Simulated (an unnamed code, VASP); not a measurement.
## One calculation of BaTiO3, two programs

File INCAR:

```
SYSTEM = BaTiO3
PREC = Accurate
ENCUT = 600
EDIFF = 1E-7
ISMEAR = 0
SIGMA = 0.02
LREAL = .False.
LASPH = .True.
NELM = 120
ALGO = Normal
ISIF = 3
LWAVE = .False.
LCHARG = .False.
GGA = PS
IBRION = 2
NSW = 100
EDIFFG = -0.002
GGA_COMPAT = .False.
NELMIN = 4
```

The input KPOINTS:

```
regular mesh
0
Gamma
  10 10 10
  0 0 0
```

POSCAR

```
BaTiO3
1.0
    3.9833338700      0.0000000000      0.0000000000
    0.0000000000      2.8625951100      2.8753395300
    0.0000000000     -2.8625951100      2.8753395300
Ba Ti O
1 1 3
Direct
    0.0000000000      0.0034138500      0.0034138500
    0.5000000000      0.5034138500      0.5034138500
    0.5000000000      1.0034138500      0.5034138500
    0.5000000000      0.5034138500      1.0034138500
    0.0000000000      0.5034138500      0.5034138500
```

Input for the unnamed code:

```yaml
crystal:
  lattice:
    - [3.98333387, 0.0, 0.0]
    - [0.0, 2.86259511, 2.87533953]
    - [0.0, -2.86259511, 2.87533953]
  atoms:
    - { symbol: Ba, position: [0.0, 0.00341385, 0.00341385] }
    - { symbol: Ti, position: [0.5, 0.50341385, 0.50341385] }
    - { symbol: O, position: [0.5, 1.00341385, 0.50341385] }
    - { symbol: O, position: [0.5, 0.50341385, 1.00341385] }
    - { symbol: O, position: [0.0, 0.50341385, 0.50341385] }
basis:
  ecutwfc: 420
kpoints:
  mp_grid: { grid: [10, 10, 10] }
hamiltonian:
  xc: pbesol
  pseudopotentials: { kind: paw, paw: { folder: soft_1 } }
scf:
  occupations: { method: gaussian, width: 0.02 }
output:
  forces: true
  stress: true
  eigenvalues: true
relax:
  adjacent_minimum: "off"
  f_tol: 0.002
  max_steps: 80
  cell: { stress_tol: 0.02 }
```

Alike in both runs: task relaxation of cell and atoms; functional PBEsol; k mesh 10 × 10 × 10; occupations gaussian, width 0.02 eV; no spin polarisation.

|  | VASP | unnamed code |
| --- | --- | --- |
| version | VASP 6.6.1 | unnamed code |
| potentials or method | VASP PAW PBE potentials, release 64 (Ba_sv, Ti_sv, O) | scalar-relativistic, plane waves, PAW |
| plane-wave cutoff (eV) | 600 | 420 |
| valence electrons in the cell | 40 | 40 |

The unnamed code gave:

- gap on the k mesh at the Fermi level, each at its own relaxed structure (eV): 1.82
- relaxed volume (Å³/atom): 12.52
- relaxed length of the cell vector where the two differ most in proportion (Å): 3.970

Q: Estimate VASP's values.

A: gap on the k mesh at the Fermi level, each at its own relaxed structure (eV): 1.73; relaxed volume (Å³/atom): 12.64; relaxed length of the cell vector where the two differ most in proportion (Å): 3.983.

VASP's potentials were made for PBE, not for PBEsol, and the unnamed code warns of the same on its side.

Spin-orbit coupling is off throughout.

Time and hardware:

|  | unnamed code | VASP |
| --- | --- | --- |
| wall time | 48 s | not given |
| run on | 4 threads | 1 core |
| processor | AMD EPYC 7R43 (Zen 3) | virtual AMD Turin |
| launch command | `dft run input.yaml --threads 4 --pin off --max-ram 10240MiB --backend cpu --events-out ev --progress --plain --runs-dir out` | `mpirun -np 1 vasp_std > vasp.out` |

Each run was timed once on a shared host, so it is rough. The unnamed code's time covers its whole relaxation, of 8 steps. The unnamed code was a development build.
